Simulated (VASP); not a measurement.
# Sr8Ti8O23 (a cell with a defect) in VASP: further runs, part 2 of 2

VASP 6.6.1. The steps go on from the part before.

### 4 Single point, PBEsol

Input file INCAR:

```
  PREC = Accurate
  ENCUT = 520
  EDIFF = 1E-6
  ISMEAR = 0
  SIGMA = 0.02
  LREAL = Auto
  LASPH = True
  NELM = 60
  ALGO = Normal
  ISIF = 2
  LWAVE = False
  LCHARG = True
  GGA = PS
  LELF = True
  LVHAR = True
  NBANDS = 182
  NELECT = 312.0
  LUSENCCL = False
```

Input file KPOINTS:

```
Automatic mesh
0
Gamma
  2 2 2
  0.5 0.5 0.5
```

Input file POSCAR:

```
Sr8Ti8O23
1.0
    0.0000000000     -7.7822504618      0.0000000000
    0.0000000000      0.0000000000     -7.7822504618
    7.7822504618      0.0000000000      0.0000000000
Sr Ti O
8 8 23
Direct
   -0.0052851036     -0.0109045578      0.5071664063
   -0.0052852321      0.5109045281      0.5071664063
    0.5034929188     -0.0112285001      0.5077666183
    0.5034929188      0.5112285989      0.5077666183
   -0.0035801983     -0.0117719162     -0.0074785565
   -0.0035801983      0.5117718865     -0.0074785565
    0.5030627091     -0.0112873520     -0.0066118407
    0.5030627091      0.5112873223     -0.0066118407
    0.2631967462      0.2500000494      0.2463015049
    0.2497502502      0.7500000197      0.2495486376
    0.7303237062      0.2500000494      0.2573594887
    0.7536981788      0.7500000197      0.2501111998
    0.2396778424      0.2500000494      0.7640138324
    0.2500094297      0.7500000197      0.7481466998
    0.7490472105      0.2500000494      0.7517243282
    0.7495901126      0.7500000197      0.7504140388
    0.1469401436      0.2500000494      0.4415351339
    0.0063620414      0.7500000197      0.2465444937
    0.4981519188      0.2500000494      0.2798914030
    0.5098391551      0.7500000197      0.2457099022
   -0.0064095855      0.2500000494      0.7553326674
   -0.0000481866      0.7500000197      0.7487007812
    0.4905390823      0.2500000494      0.7432451613
    0.4997661048      0.7500000197      0.7491898428
    0.2582728492      0.4986689929      0.2340514494
    0.2582728492      1.0013309181      0.2340514494
    0.7735969216      0.4924718138      0.2513468321
    0.7735969216      1.0075280972      0.2513468321
    0.2478583810      0.4955130934      0.7342116561
    0.2478583810      1.0044869461      0.7342116561
    0.7462419808      0.5006107191      0.7523817216
    0.7462419808      0.9993893204      0.7523817216
    0.2221227662      0.2500000494      0.0007705997
    0.2528956129      0.7500000197     -0.0097493650
    0.7480753837      0.2500000494      0.0089930285
    0.7522698002      0.7500000197      0.0003567092
    0.2560925030      0.7500000197      0.4934836033
    0.7587126666      0.2500000494      0.5001445301
    0.7487433139      0.7500000197      0.4992298846
```

Started as:

```bash
cat potpaw_PBE.64/Sr_sv/POTCAR potpaw_PBE.64/Ti_sv/POTCAR potpaw_PBE.64/O/POTCAR > POTCAR
mpirun -np 1 vasp_std > vasp.out
```

Wall time 2.2 min (1 × NVIDIA H100 80GB with 1 thread of AMD EPYC 7R13 (Zen 3), shared host); peak memory 1.5 GiB.

It converged, with:

```
Free energy   : -337.6338 eV
Largest force : 0.558 eV/Å
```

Forces on the atoms (eV/Å):
```
Sr  -0.007  0.005 -0.002
Sr  -0.007  0.005  0.002
Sr  -0.009  0.031 -0.023
Sr  -0.009  0.031  0.023
Sr  -0.020 -0.019 -0.012
Sr  -0.020 -0.019  0.012
Sr  -0.004  0.045 -0.018
Sr  -0.004  0.045  0.018
Ti  -0.015 -0.029  0.000
Ti  -0.062 -0.028  0.000
Ti  -0.008 -0.047  0.000
Ti   0.001  0.012  0.000
Ti  -0.103  0.008  0.000
Ti   0.002  0.015  0.000
Ti  -0.025  0.019  0.000
Ti  -0.019  0.002  0.000
O    0.432 -0.353  0.000
O    0.013  0.048  0.000
O   -0.048  0.028  0.000
O   -0.008  0.027  0.000
O    0.035  0.051  0.000
O   -0.010  0.023  0.000
O   -0.057 -0.010  0.000
O    0.005 -0.007  0.000
O   -0.004  0.075  0.023
O   -0.004  0.075 -0.023
O   -0.023 -0.011 -0.007
O   -0.023 -0.011  0.007
O    0.027  0.002 -0.023
O    0.027  0.002  0.023
O   -0.022  0.009  0.007
O   -0.022  0.009 -0.007
O    0.026 -0.037  0.000
O    0.020  0.016  0.000
O   -0.038  0.013  0.000
O   -0.025  0.004  0.000
O    0.037  0.009  0.000
O   -0.018 -0.057  0.000
O   -0.006  0.015  0.000
```

Levels at points of the mesh, in eV from the Fermi level:
| k point | band 154 | band 155 | band 156 | band 157 | band 158 | band 159 |
| --- | --- | --- | --- | --- | --- | --- |
| (0.25, 0.25, 0.25) | -0.24 | -0.19 | -0.11 | 2.53 | 2.61 | 2.65 |

Caveat: the cell carries a net charge on a neutralising background, which shifts energy and pressure; the cell is charged against a uniform background, so pressure and absolute levels hang on convention; the PAW data sets were made with another functional, which shifts forces and pressure a little.

### 5 Single point, PBEsol

Input file INCAR:

```
SYSTEM = Sr8Ti8O23
ALGO     = Normal         ! electronic algorithm
EDIFF    = 1E-6           ! SCF threshold, eV
ENCUT    = 520            ! plane-wave cutoff, eV
GGA      = PS             ! functional
ISIF     = 2              ! what is computed and relaxed
ISMEAR   = 0              ! smearing method
LASPH    = .TRUE.         ! aspherical terms in the spheres
LCHARG   = .FALSE.        ! write CHGCAR
LREAL    = Auto         
LUSENCCL = .FALSE.      
LWAVE    = .FALSE.        ! write WAVECAR
NBANDS   = 182            ! bands
NELECT   = 312.0        
NELM     = 80             ! most SCF steps
PREC     = Accurate       ! precision mode
SIGMA    = 0.02           ! smearing width, eV
```

KPOINTS is that of step 4.

Input file POSCAR:

```
Sr8Ti8O23
1.0
    0.0000000000     -7.7822504618      0.0000000000
    0.0000000000      0.0000000000     -7.7822504618
    7.7822504618      0.0000000000      0.0000000000
Sr Ti O
8 8 23
Direct
   -0.0021107005     -0.0089628316      0.5072530137
   -0.0021107005      0.5089628019      0.5072530137
    0.5013400711     -0.0100644409      0.5090608455
    0.5013400711      0.5100644113      0.5090608455
   -0.0011095762     -0.0102352141     -0.0090647301
   -0.0011095762      0.5102353130     -0.0090647301
    0.5001508264     -0.0092737956     -0.0079176326
    0.5001508264      0.5092738944     -0.0079176326
    0.2649960972      0.2500000494      0.2523998694
    0.2481464725      0.7500000197      0.2498170689
    0.7311475039      0.2500000494      0.2543318298
    0.7543010892      0.7500000197      0.2496477092
    0.2433057133      0.2500000494      0.7551143501
    0.2500055748      0.7500000197      0.7492620584
    0.7519026827      0.2500000494      0.7510968747
    0.7494530057      0.7500000197      0.7501100136
    0.1922334686      0.2500000494      0.4772320061
    0.0046582926      0.7500000197      0.2494553484
    0.4983500620      0.2500000494      0.2738982779
    0.5063458211      0.7500000197      0.2444335362
   -0.0064102280      0.2500000494      0.7596050820
   -0.0004571942      0.7500000197      0.7465988185
    0.4919678464      0.2500000494      0.7386972481
    0.4994920196      0.7500000197      0.7508853678
    0.2458515065      0.4957177900      0.2401156335
    0.2458515065      1.0042822495      0.2401156335
    0.7748429621      0.4920698735      0.2499710090
    0.7748429621      1.0079301660      0.2499710090
    0.2483392188      0.4982461075      0.7411324049
    0.2483392188      1.0017539320      0.7411324049
    0.7456408694      0.5001238420      0.7508049283
    0.7456408694      0.9998760690      0.7508049283
    0.2312640809      0.2500000494      0.0018692536
    0.2507854263      0.7500000197     -0.0059229654
    0.7470462469      0.2500000494      0.0073927202
    0.7529855315      0.7500000197     -0.0000016705
    0.2565335066      0.7500000197      0.4950074556
    0.7674440741      0.2500000494      0.4962489988
    0.7469457618      0.7500000197      0.4984429657
```

Potentials or basis: VASP PAW PBE potentials, release 64 (Sr_sv, Ti_sv, O).

Started as:

```bash
cat potpaw_PBE.64/Sr_sv/POTCAR potpaw_PBE.64/Ti_sv/POTCAR potpaw_PBE.64/O/POTCAR > POTCAR
mpirun -np 1 vasp_std > vasp.out
```

OUTCAR:

```text
SYSTEM = Sr8Ti8O23
   EDIFF = 1E-6
   ENCUT = 520
   GGA = PS
   ISIF = 2
   ISMEAR = 0
   LASPH = .TRUE.
   LREAL = Auto
   NELECT = 312.0
   NELM = 80
   PREC = Accurate

 ion  position               nearest neighbor table
   1  0.998  0.991  0.507-  17 2.53  22 2.64  28 2.65  30 2.67  38 2.70  39 2.71  32 2.73  18 2.75
                            37 2.75  21 2.81  26 2.84  16 3.29  14 3.30  12 3.34  10 3.37  15 3.37
   2  0.998  0.509  0.507-  17 2.53  22 2.64  27 2.65  29 2.67  38 2.70  39 2.71  31 2.73  18 2.75
                            37 2.75  21 2.81  25 2.84  16 3.29  14 3.30  12 3.34  10 3.37  15 3.37
   3  0.501  0.990  0.509-  24 2.65  37 2.67  39 2.67  30 2.67  32 2.68  23 2.70  19 2.73  20 2.78
                            26 2.89  38 2.90  28 2.94  17 3.15  16 3.28  14 3.29  11 3.35  12 3.38
   4  0.501  0.510  0.509-  24 2.65  37 2.67  39 2.67  29 2.67  31 2.68  23 2.70  19 2.73  20 2.78
                            25 2.89  38 2.90  27 2.94  17 3.15  16 3.28  14 3.29  11 3.35  12 3.38
   5  0.999  0.990  0.991-  22 2.66  28 2.67  36 2.67  34 2.71  21 2.71  33 2.72  32 2.72  26 2.73
                            18 2.74  30 2.75  35 2.82  16 3.28  14 3.29  13 3.33  12 3.34  15 3.36
   6  0.999  0.510  0.991-  22 2.66  27 2.67  36 2.67  34 2.71  21 2.71  33 2.72  31 2.72  25 2.73
                            18 2.74  29 2.75  35 2.82  16 3.28  14 3.29  13 3.33  12 3.34  15 3.36
   7  0.500  0.991  0.992-  24 2.65  32 2.68  34 2.70  20 2.71  36 2.72  26 2.77  30 2.77  35 2.79
                            23 2.82  33 2.91  28 2.94  19 2.98  16 3.29  14 3.30  10 3.37  15 3.38
   8  0.500  0.509  0.992-  24 2.65  31 2.68  34 2.70  20 2.71  36 2.72  25 2.77  29 2.77  35 2.79
                            23 2.82  33 2.91  27 2.94  19 2.98  16 3.29  14 3.30  10 3.37  15 3.38
   9  0.265  0.250  0.252-  19 1.82  17 1.84  25 1.92  26 1.92  33 1.97   4 3.39   3 3.39   8 3.39
                             7 3.39   2 3.51   1 3.51   5 3.54   6 3.54
  10  0.248  0.750  0.250-  18 1.89  37 1.91  25 1.98  26 1.98  34 1.99  20 2.01   6 3.36   5 3.36
                             1 3.37   2 3.37   8 3.37   7 3.37   3 3.38   4 3.38
  11  0.731  0.250  0.254-  19 1.82  38 1.90  27 1.91  28 1.91  35 1.93   4 3.35   3 3.35   8 3.39
                             7 3.39   2 3.50   1 3.50   5 3.56   6 3.56
  12  0.754  0.750  0.250-  20 1.93  39 1.94  36 1.94  18 1.95  27 2.01  28 2.01   1 3.34   2 3.34
                             6 3.34   5 3.34   3 3.38   4 3.38   8 3.38   7 3.38
  13  0.243  0.250  0.755-  33 1.92  29 1.94  30 1.94  23 1.94  21 1.94  17 2.20   5 3.33   6 3.33
                             2 3.38   1 3.38   7 3.39   8 3.39   4 3.43   3 3.43
  14  0.250  0.750  0.749-  34 1.91  24 1.94  22 1.95  29 1.96  30 1.96  37 1.98   3 3.29   4 3.29
                             6 3.29   5 3.29   8 3.30   7 3.30   1 3.30   2 3.30
  15  0.752  0.250  0.751-  21 1.88  31 1.95  32 1.95  38 1.99  35 1.99  23 2.03   5 3.36   6 3.36
                             2 3.37   1 3.37   7 3.38   8 3.38   4 3.38   3 3.38
  16  0.749  0.750  0.750-  32 1.94  31 1.94  36 1.94  24 1.95  22 1.95  39 1.96   3 3.28   4 3.28
                             6 3.28   5 3.28   8 3.29   7 3.29   1 3.29   2 3.29
  17  0.192  0.250  0.477-   9 1.84  13 2.20   2 2.53   1 2.53   4 3.15   3 3.15
  18  0.005  0.750  0.249-  10 1.89  12 1.95   6 2.74   5 2.74   1 2.75   2 2.75
  19  0.498  0.250  0.274-  11 1.82   9 1.82   4 2.73   3 2.73   7 2.98   8 2.98
  20  0.506  0.750  0.244-  12 1.93  10 2.01   8 2.71   7 2.71   3 2.78   4 2.78
  21  0.994  0.250  0.760-  15 1.88  13 1.94   5 2.71   6 2.71   2 2.81   1 2.81
  22  1.000  0.750  0.747-  16 1.95  14 1.95   1 2.64   2 2.64   6 2.66   5 2.66
[... 15 lines left out ...]
  38  0.767  0.250  0.496-  11 1.90  15 1.99   2 2.70   1 2.70   4 2.90   3 2.90
  39  0.747  0.750  0.498-  12 1.94  16 1.96   3 2.67   4 2.67   1 2.71   2 2.71

  LATTYP: Found a simple cubic cell.
 ALAT       =     7.7822504618

  Lattice vectors:

 A1 = (   0.0000000000,  -7.7822504618,   0.0000000000)
 A2 = (   0.0000000000,   0.0000000000,  -7.7822504618)
 A3 = (   7.7822504618,   0.0000000000,   0.0000000000)

Analysis of symmetry for initial positions (statically):
=====================================================================
 Subroutine PRICEL returns:
 Original cell was already a primitive cell.

 Routine SETGRP: Setting up the symmetry group for a
 simple cubic supercell.
[... 175 lines left out ...]
   NSW    =      0    number of steps for IOM
   IBRION =     -1    ionic relax: 0-MD 1-quasi-New 2-CG
   NFREE  =      0    steps in history (QN), initial steepest desc. (CG)
   ISIF   =      2    stress and relaxation
   ISYM   =      2    0-nonsym 1-usesym 2-fastsym
   POTIM  = 0.5000    time-step for ionic-motion
   TEBEG  =    0.0;   TEEND  =   0.0 temperature during run
   PSTRESS=    0.0 pullay stress
   NELECT =     312.0000    total number of electrons
   NUPDOWN=      -1.0000    fix difference up-down
   EMIN   =  10.00;   EMAX   =-10.00  energy-range for DOS
   EFERMI =   0.00;   METHOD = LEGACY
   ISMEAR =     0;   SIGMA  =   0.02  broadening in eV -4-tet -1-fermi 0-gaus
   EFERMI_NEDOS =   21; number of points for ismear=-14 and -15
   IALGO  =     38    algorithm
   IMIX   =      4    mixing-type and parameters
     AMIX     =   0.40;   BMIX     =  1.00
     AMIX_MAG =   1.60;   BMIX_MAG =  1.00
  volume/ion in A,a.u.               =      12.09        81.55
  Fermi-wavevector in a.u.,A,eV,Ry     =   1.426772  2.696208 27.697074  2.035678
  Thomas-Fermi vector in A             =   2.547013
   LORBIT       =      0    0 simple, 1 ext, 2 COOP (PROOUT), +10 PAW based schemes
   GGA     = PS    functional components
   LHFCALC =     F    Hartree Fock is set to
   AEXX    =    0.0000 exact exchange contribution
   IVDW    =     0    specifies the selected vdW correction
   LEPSILON=     F    determine dielectric tensor
   LRPA    =     F    only Hartree local field effects (RPA)
 non-spin polarized calculation
 Gauss-broadening in eV      SIGMA  =   0.02
  energy-cutoff  :      520.00
  volume of cell :      471.32
 maximum number of plane-waves:     12704
 NGX is ok and might be reduce to    60

 number of electron     312.0000058 magnetization

 Free energy of the ion-electron system (eV)
  ---------------------------------------------------
  ext. energy  EPLUGINS =         0.00000000
  ---------------------------------------------------
  free energy    TOTEN  =      -337.94624007 eV

  energy without entropy =     -337.94624007  energy(sigma->0) =     -337.94624007

 E-fermi :   3.9050     XC(G=0): -11.4135

 val. band max:        3.7538329919   @ k =   0.2500   0.2500   0.2500
 cond. band min:       6.3476360537   @ k =  -0.2500   0.2500   0.2500
 fundamental gap:      2.5938030617
 Fermi energy:         3.9049632066

 k-point     1 :       0.2500    0.2500    0.2500
  band No.  band energies     occupation
      1     -52.3133      2.00000
      2     -52.2586      2.00000
      3     -52.2569      2.00000
      4     -52.2392      2.00000
      5     -52.1962      2.00000
      6     -52.1660      2.00000
[... 160 lines left out ...]
    167       7.5446      0.00000
    168       7.5813      0.00000

 k-point     2 :      -0.2500    0.2500    0.2500
  band No.  band energies     occupation
      1     -52.3133      2.00000
      2     -52.2586      2.00000
      3     -52.2569      2.00000
      4     -52.2392      2.00000
      5     -52.1962      2.00000
      6     -52.1660      2.00000
[... 160 lines left out ...]
    167       7.5318      0.00000
    168       7.5793      0.00000
 [bands above 168 left out]

------------------------ aborting loop because EDIFF is reached ----------------------------------------

  FORCE on cell =-STRESS in cart. coord.  units (eV):
  Direction    XX          YY          ZZ          XY          YZ          ZX
  --------------------------------------------------------------------------------------
  -------------------------------------------------------------------------------------
  Total      -15.7871733    -13.7460482    -15.2967241     -0.0987173      0.0000000      0.0000000
  in kB      -53.6660150    -46.7275310    -51.9988099     -0.3355741      0.0000000      0.0000000
  external PRESSURE =     -50.7974520 kB  Pullay stress =       0.0000000 kB

 VOLUME and BASIS-vectors are now :
 -----------------------------------------------------------------------------
  energy-cutoff  :      520.00
  volume of cell :      471.32
      direct lattice vectors                 reciprocal lattice vectors
     0.000000000 -7.782250462  0.000000000     0.000000000 -0.128497535  0.000000000
     0.000000000  0.000000000 -7.782250462     0.000000000  0.000000000 -0.128497535
     7.782250462  0.000000000  0.000000000     0.128497535  0.000000000  0.000000000

 POSITION                                       TOTAL-FORCE (eV/Angst)
 -----------------------------------------------------------------------------------
      3.94757     -7.76582     -7.71250        -0.011525     -0.013727     -0.018069
      3.94757     -7.76582     -3.96088        -0.011525     -0.013727      0.018069
      3.96164     -3.90155     -7.70393        -0.019599      0.027136     -0.020810
      3.96164     -3.90155     -3.96945        -0.019599      0.027136      0.020810
      7.71171     -7.77362     -7.70260        -0.010215     -0.021436     -0.017664
      7.71171     -7.77362     -3.97078        -0.010215     -0.021436      0.017664
[... 31 lines left out ...]
      3.86193     -5.97244     -1.94556        -0.013644     -0.048720      0.000000
      3.87901     -5.81292     -5.83669        -0.003218      0.007779      0.000000
 -----------------------------------------------------------------------------------
    total drift:                               -0.012940     -0.024240     -0.007520

  FREE ENERGIE OF THE ION-ELECTRON SYSTEM (eV)
  ---------------------------------------------------
  free  energy   TOTEN  =      -337.9462400744 eV

  energy  without entropy=     -337.9462400744  energy(sigma->0) =     -337.94624007
```

Run time: 2.1 min. Hardware: 1 × NVIDIA H100 80GB with 1 thread of AMD EPYC 7R13 (Zen 3), shared host; peak memory 1.5 GiB.

What came out:

* Free energy: -337.9462 eV
* Largest force: 0.407 eV/Å

Forces on the atoms (eV/Å):
```
Sr  -0.012 -0.014 -0.018
Sr  -0.012 -0.014  0.018
Sr  -0.020  0.027 -0.021
Sr  -0.020  0.027  0.021
Sr  -0.010 -0.021 -0.018
Sr  -0.010 -0.021  0.018
Sr   0.006  0.038 -0.025
Sr   0.006  0.038  0.025
Ti   0.008  0.039  0.000
Ti  -0.057 -0.030  0.000
Ti  -0.012 -0.070  0.000
Ti   0.002  0.041  0.000
Ti  -0.078 -0.006  0.000
Ti  -0.009  0.010  0.000
Ti  -0.022  0.029  0.000
Ti  -0.010  0.003  0.000
O    0.288 -0.288  0.000
O    0.013  0.044  0.000
O   -0.077 -0.014  0.000
O    0.000  0.023  0.000
O    0.008  0.010  0.000
O   -0.013  0.032  0.000
O   -0.045 -0.036  0.000
O   -0.002 -0.015  0.000
O    0.035  0.096  0.011
O    0.035  0.096 -0.011
O   -0.020  0.010 -0.010
O   -0.020  0.010  0.010
O    0.038 -0.005 -0.017
O    0.038 -0.005  0.017
O   -0.019  0.009  0.007
O   -0.019  0.009 -0.007
O    0.002 -0.047  0.000
O    0.043  0.015  0.000
O   -0.039  0.009  0.000
O   -0.027  0.003  0.000
O    0.046  0.006  0.000
O   -0.014 -0.049  0.000
O   -0.003  0.008  0.000
```

Caveat: the cell carries a net charge on a neutralising background, which shifts energy and pressure; the cell is charged against a uniform background, so pressure and absolute levels hang on convention; the PAW data sets were made with another functional, which shifts forces and pressure a little.
